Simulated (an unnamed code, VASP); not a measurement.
# Two plane-wave programs on Os

```
Os
1.0
     2.79795    0.00000    0.00000
    -1.39898    2.42310    0.00000
     0.00000    0.00000    4.39830
Os
2
Direct
  0.33333 0.66667 0.25000
  0.66667 0.33333 0.75000
```

Alike in both runs: task single point; functional BLYP; k mesh 21 × 21 × 12; occupations fermi-dirac, width 0.1 eV; no spin polarisation.

|  | VASP | unnamed code |
| --- | --- | --- |
| version | VASP 6.6.1 | unnamed code |
| potentials or method | VASP PAW PBE potentials, release 64 (Os_sv_GW) | plane waves (420 eV) with PAW, scalar-relativistic |
| plane-wave cutoff (eV) | 560 | 420 |
| valence electrons in the cell | 32 | 32 |

The unnamed code gave:

```
pressure (GPa)                                                : 0.0
traceless stress, the component that is largest in VASP (GPa) : 0.50
```

Question: Estimate VASP's values.

Answer: Pressure (GPa): 0.1; traceless stress, the component that is largest in VASP (GPa): 0.61.

VASP's potentials were made for PBE, not for BLYP.

Spin-orbit coupling is off throughout.
